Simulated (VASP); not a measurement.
# Si2N (C222_1) in VASP: single point with PBE

Aim: the single point of Si2N with PBE.

Program: VASP 6.6.1. These are calculated values, not measurements. Logs are shortened: lines on timing, memory, paths and dates and some standing lists are left out, and cuts for length are marked.

## (1) The cell of the first run

The structure is orthorhombic, space group C222_1 (No. 20). Conventional cell: a = 4.329 Å, b = 8.579 Å, c = 4.380 Å, α = 90.00°, β = 90.00°, γ = 90.00°. Si (site symmetry 1) has 2 N at 1.88 to 1.91 Å and 2 Si at 2.29 to 2.31 Å within 2.5 Å. Within 2.5 Å of N (site symmetry 2) lie 4 Si at 1.88 to 1.91 Å.

The cell was generated, and may not be a known phase.

## (2) Single point, PBE

INCAR reads:

```
PREC = Accurate ; ENCUT = 600
EDIFF = 1E-6 ; ISMEAR = 0
SIGMA = 0.2 ; LREAL = F
LASPH = T ; NELM = 120
ALGO = Normal ; ISIF = 2
LWAVE = F ; LCHARG = F
GGA = PE ; NBANDS = 22
GGA_COMPAT = F
```

KPOINTS reads:

```
Automatic mesh
0
Gamma
  4 4 4
```

POSCAR reads:

```
Si2N
1.0
    2.1645860880     -4.2896203416      0.0000000000
    2.1645860880      4.2896203416      0.0000000000
    0.0000000000      0.0000000000      4.3796591769
Si N
4 2
Direct
    0.4419171055      0.1826380043      0.9375507782
    0.5580828945      0.8173619957      0.4375507782
    0.1826380043      0.4419171055      0.0624492218
    0.8173619957      0.5580828945      0.5624492218
    0.2473042238      0.7526957762      0.7500000000
    0.7526957762      0.2473042238      0.2500000000
```

Potentials or basis: VASP PAW PBE potentials, release 64 (Si, N).

Launch:

```console
> cat potpaw_PBE.64/Si/POTCAR potpaw_PBE.64/N/POTCAR > POTCAR
> mpirun -np 1 vasp_std > vasp.out
```

OUTCAR:

```text
PREC = Accurate
   ENCUT = 600
   EDIFF = 1E-6
   ISMEAR = 0
   LREAL = F
   LASPH = T
   NELM = 120
   ISIF = 2
   GGA = PE

 ion  position               nearest neighbor table
   1  0.442  0.183  0.938-   5 1.88   6 1.91   3 2.29   4 2.31   3 3.04   3 3.04   2 3.06   2 3.06

   2  0.558  0.817  0.438-   6 1.88   5 1.91   4 2.29   3 2.31   4 3.04   4 3.04   1 3.06   1 3.06

   3  0.183  0.442  0.062-   6 1.88   5 1.91   1 2.29   2 2.31   1 3.04   1 3.04   4 3.06   4 3.06

   4  0.817  0.558  0.562-   5 1.88   6 1.91   2 2.29   1 2.31   2 3.04   2 3.04   3 3.06   3 3.06

   5  0.247  0.753  0.750-   1 1.88   4 1.88   3 1.91   2 1.91
   6  0.753  0.247  0.250-   3 1.88   2 1.88   1 1.91   4 1.91

  LATTYP: Found a base centered orthorhombic cell.
 ALAT       =     4.3291721760
 B/A-ratio  =     1.9817277610
 C/A-ratio  =     1.0116620450

  Lattice vectors:

 A1 = (   2.1645860880,  -4.2896203416,   0.0000000000)
 A2 = (   2.1645860880,   4.2896203416,   0.0000000000)
 A3 = (   0.0000000000,   0.0000000000,   4.3796591769)

Analysis of symmetry for initial positions (statically):
=====================================================================
 Subroutine PRICEL returns:
 Original cell was already a primitive cell.

 Routine SETGRP: Setting up the symmetry group for a
 base centered orthorhombic supercell.

 Subroutine GETGRP returns: Found  4 space group operations
 (whereof  2 operations were pure point group operations)
 out of a pool of  8 trial point group operations.

The static configuration has the point symmetry C_2 .
 The point group associated with its full space group is D_2 .

Analysis of symmetry for dynamics (positions and initial velocities):
=====================================================================
 Subroutine PRICEL returns:
 Original cell was already a primitive cell.

 Routine SETGRP: Setting up the symmetry group for a
 base centered orthorhombic supercell.

 Subroutine GETGRP returns: Found  4 space group operations
 (whereof  2 operations were pure point group operations)
 out of a pool of  8 trial point group operations.

The dynamic configuration has the point symmetry C_2 .
 The point group associated with its full space group is D_2 .

 Subroutine INISYM returns: Found  4 space group operations
 (whereof  2 operations are pure point group operations),
 and found     1 'primitive' translations

----------------------------------------------------------------------------------------

                                     Primitive cell

  volume of cell :      81.3325

  direct lattice vectors                    reciprocal lattice vectors
     2.164586088 -4.289620342  0.000000000     0.230991044 -0.116560432  0.000000000
     2.164586088  4.289620342  0.000000000     0.230991044  0.116560432  0.000000000
     0.000000000  0.000000000  4.379659177     0.000000000  0.000000000  0.228328269

  length of vectors
     4.804817958  4.804817958  4.379659177     0.258733834  0.258733834  0.228328269

  position of ions in fractional coordinates (direct lattice)
     0.441917106  0.182638004  0.937550778
     0.558082895  0.817361996  0.437550778
     0.182638004  0.441917106  0.062449222
     0.817361996  0.558082895  0.562449222
     0.247304224  0.752695776  0.750000000
     0.752695776  0.247304224  0.250000000

  ion indices of the primitive-cell ions
   primitive index   ion index
                 1           1
                 2           2
                 3           3
                 4           4
                 5           5
                 6           6

----------------------------------------------------------------------------------------

 KPOINTS: Automatic mesh

Automatic generation of k-mesh.
 Grid dimensions read from file:
 generate k-points for:    4    4    4

 Generating k-lattice:

  Cartesian coordinates                     Fractional coordinates (reciprocal lattice)
     0.057747761 -0.029140108  0.000000000     0.250000000 -0.000000000  0.000000000
     0.057747761  0.029140108  0.000000000    -0.000000000  0.250000000  0.000000000
     0.000000000  0.000000000  0.057082067     0.000000000  0.000000000  0.250000000

  Length of vectors
     0.064683458  0.064683458  0.057082067

  Shift w.r.t. Gamma in fractional coordinates (k-lattice)
     0.000000000  0.000000000  0.000000000

 Subroutine IBZKPT returns following result:
 ===========================================

 Found     21 irreducible k-points:

 Following reciprocal coordinates:
            Coordinates               Weight
  0.000000  0.000000  0.000000      1.000000
  0.250000  0.000000  0.000000      4.000000
  0.500000  0.000000  0.000000      2.000000
  0.250000  0.250000  0.000000      2.000000
  0.500000  0.250000  0.000000      4.000000
 -0.250000  0.250000  0.000000      2.000000
[... 13 lines left out ...]
 -0.250000  0.250000  0.500000      2.000000
  0.500000  0.500000  0.500000      1.000000
   k-points           NKPTS =     21   k-points in BZ     NKDIM =     21   number of bands    NBANDS=     22
   number of dos      NEDOS =    301   number of ions     NIONS =      6
   total plane-waves  NPLWV =  57600
   dimension x,y,z NGX =    40 NGY =   40 NGZ =   36
   dimension x,y,z NGXF=    80 NGYF=   80 NGZF=   72
   ions per type =               4   2
   NGX,Y,Z   is equivalent  to a cutoff of  13.84, 13.84, 13.67 a.u.
   NGXF,Y,Z  is equivalent  to a cutoff of  27.68, 27.68, 27.33 a.u.
 SYSTEM =  unknown system
   PREC   = accura    normal or accurate (medium, high low for compatibility)
   ISTART =      0    job   : 0-new  1-cont  2-samecut
   ICHARG =      2    charge: 1-file 2-atom 10-const
   ISPIN  =      1    spin polarized calculation?
   LNONCOLLINEAR =      F non collinear calculations
   LSORBIT =      F    spin-orbit coupling
   LASPH  =      T    aspherical Exc in radial PAW
   ENCUT  =  600.0 eV  44.10 Ry    6.64 a.u.   9.60  9.60  8.75*2*pi/ulx,y,z
   NELM   =    120;   NELMIN=  2; NELMDL= -5     # of ELM steps
   EDIFF  = 0.1E-05   stopping-criterion for ELM
   LREAL  =      F    real-space projection
   EDIFFG = 0.1E-04   stopping-criterion for IOM
   NSW    =      0    number of steps for IOM
   IBRION =     -1    ionic relax: 0-MD 1-quasi-New 2-CG
   NFREE  =      0    steps in history (QN), initial steepest desc. (CG)
   ISIF   =      2    stress and relaxation
   ISYM   =      2    0-nonsym 1-usesym 2-fastsym
   POTIM  = 0.5000    time-step for ionic-motion
   TEBEG  =    0.0;   TEEND  =   0.0 temperature during run
   PSTRESS=    0.0 pullay stress
   NELECT =      26.0000    total number of electrons
   NUPDOWN=      -1.0000    fix difference up-down
   EMIN   =  10.00;   EMAX   =-10.00  energy-range for DOS
   EFERMI =   0.00;   METHOD = LEGACY
   ISMEAR =     0;   SIGMA  =   0.20  broadening in eV -4-tet -1-fermi 0-gaus
   EFERMI_NEDOS =   21; number of points for ismear=-14 and -15
   IALGO  =     38    algorithm
   IMIX   =      4    mixing-type and parameters
     AMIX     =   0.40;   BMIX     =  1.00
     AMIX_MAG =   1.60;   BMIX_MAG =  1.00
  volume/ion in A,a.u.               =      13.56        91.48
  Fermi-wavevector in a.u.,A,eV,Ry     =   1.119381  2.115323 17.048289  1.253014
  Thomas-Fermi vector in A             =   2.256020
   LORBIT       =      0    0 simple, 1 ext, 2 COOP (PROOUT), +10 PAW based schemes
   GGA     = PE    functional components
   LHFCALC =     F    Hartree Fock is set to
   AEXX    =    0.0000 exact exchange contribution
   IVDW    =     0    specifies the selected vdW correction
   LEPSILON=     F    determine dielectric tensor
   LRPA    =     F    only Hartree local field effects (RPA)
 non-spin polarized calculation
 Gauss-broadening in eV      SIGMA  =   0.20
  energy-cutoff  :      600.00
  volume of cell :       81.33
 maximum number of plane-waves:      2745
 NGX is ok and might be reduce to    40

 number of electron      25.9999999 magnetization

 Free energy of the ion-electron system (eV)
  ---------------------------------------------------
  ext. energy  EPLUGINS =         0.00000000
  ---------------------------------------------------
  free energy    TOTEN  =       -38.27328559 eV

  energy without entropy =      -38.21882103  energy(sigma->0) =      -38.24605331

 E-fermi :   8.8021     XC(G=0): -10.5031

 val. band max:        8.7936541827   @ k =   0.0000   0.0000   0.5000
 cond. band min:       8.8620731802   @ k =   0.2500   0.0000   0.2500
 fundamental gap:      0.0684189975
 Fermi energy:         8.8021012236

 k-point     1 :       0.0000    0.0000    0.0000
  band No.  band energies     occupation
      1     -10.5978      2.00000
      2      -8.5014      2.00000
      3      -1.4360      2.00000
      4      -0.9540      2.00000
      5      -0.8455      2.00000
      6      -0.7521      2.00000
[... 14 lines left out ...]
     21      14.2663      0.00000
     22      15.2180      0.00000

 k-point     2 :       0.2500    0.0000    0.0000
  band No.  band energies     occupation
      1     -10.3004      2.00000
      2      -8.8005      2.00000
      3      -2.1000      2.00000
      4      -1.1428      2.00000
      5      -0.9567      2.00000
      6       0.1177      2.00000
[... 14 lines left out ...]
     21      13.6820      0.00000
     22      15.1126      0.00000

 k-point     3 :       0.5000    0.0000    0.0000
  band No.  band energies     occupation
      1      -9.5724      2.00000
      2      -9.5392      2.00000
      3      -2.5291      2.00000
      4      -0.9158      2.00000
      5      -0.8940      2.00000
      6       0.0751      2.00000
[... 14 lines left out ...]
     21      14.2984      0.00000
     22      14.8822      0.00000
[... 401 lines left out ...]
 k-point    20 :      -0.2500    0.2500    0.5000
  band No.  band energies     occupation
      1      -9.5711      2.00000
      2      -9.5711      2.00000
      3      -1.8872      2.00000
      4      -1.8872      2.00000
      5      -0.2452      2.00000
      6      -0.2452      2.00000
[... 14 lines left out ...]
     21      14.6313      0.00000
     22      14.6313      0.00000

 k-point    21 :       0.5000    0.5000    0.5000
  band No.  band energies     occupation
      1      -9.5060      2.00000
      2      -9.5060      2.00000
      3      -2.2683      2.00000
      4      -2.2683      2.00000
      5      -0.4477      2.00000
      6      -0.4477      2.00000
[... 14 lines left out ...]
     21      14.2381      0.00000
     22      14.2381      0.00000

------------------------ aborting loop because EDIFF is reached ----------------------------------------

  FORCE on cell =-STRESS in cart. coord.  units (eV):
  Direction    XX          YY          ZZ          XY          YZ          ZX
  --------------------------------------------------------------------------------------
  -------------------------------------------------------------------------------------
  Total       -0.0474360     -0.0289577      0.0364051      0.0000000      0.0000000      0.0000000
  in kB       -0.9344475     -0.5704407      0.7171476      0.0000000      0.0000000      0.0000000
  external PRESSURE =      -0.2625802 kB  Pullay stress =       0.0000000 kB

 VOLUME and BASIS-vectors are now :
 -----------------------------------------------------------------------------
  energy-cutoff  :      600.00
  volume of cell :       81.33
      direct lattice vectors                 reciprocal lattice vectors
     2.164586088 -4.289620342  0.000000000     0.230991044 -0.116560432  0.000000000
     2.164586088  4.289620342  0.000000000     0.230991044  0.116560432  0.000000000
     0.000000000  0.000000000  4.379659177     0.000000000  0.000000000  0.228328269

 POSITION                                       TOTAL-FORCE (eV/Angst)
 -----------------------------------------------------------------------------------
      1.35190     -1.11221      4.10615         0.007194      0.021501     -0.003557
      2.97727      1.11221      1.91632        -0.007194     -0.021501     -0.003557
      1.35190      1.11221      0.27351         0.007194     -0.021501      0.003557
      2.97727     -1.11221      2.46334        -0.007194      0.021501      0.003557
      2.16459      2.16794      3.28474         0.000000      0.001826      0.000000
      2.16459     -2.16794      1.09491         0.000000     -0.001826      0.000000
 -----------------------------------------------------------------------------------
    total drift:                               -0.000000     -0.000000      0.000000

  FREE ENERGIE OF THE ION-ELECTRON SYSTEM (eV)
  ---------------------------------------------------
  free  energy   TOTEN  =       -38.2732855948 eV

  energy  without entropy=      -38.2188210326  energy(sigma->0) =      -38.24605331
```

It took 41 s on 1 thread of Intel Xeon 8481C, shared host; peak memory 0.23 GiB.

What came out:

```yaml
Free_energy: -38.2733 eV
Pressure: 0.0 GPa
Largest_force: 0.023 eV/Å
Band_gap_on_the_k_mesh: zero (bands 13 and 14 overlap by 1.18 eV)
```

Forces on the atoms (eV/Å):
```
Si   0.007  0.022 -0.004
Si  -0.007 -0.022 -0.004
Si   0.007 -0.022  0.004
Si  -0.007  0.022  0.004
N    0.000  0.002  0.000
N    0.000 -0.002  0.000
```

Stress tensor (GPa, compression positive):
```
-0.09  0.00  0.00
 0.00 -0.06  0.00
 0.00  0.00  0.07
```

Caveat: the k points lie up to 0.41 Å⁻¹ apart, too coarse for converged energies and pressures of a metal.

The gap in the log of VASP goes by the Fermi energy; the results here count the filled bands.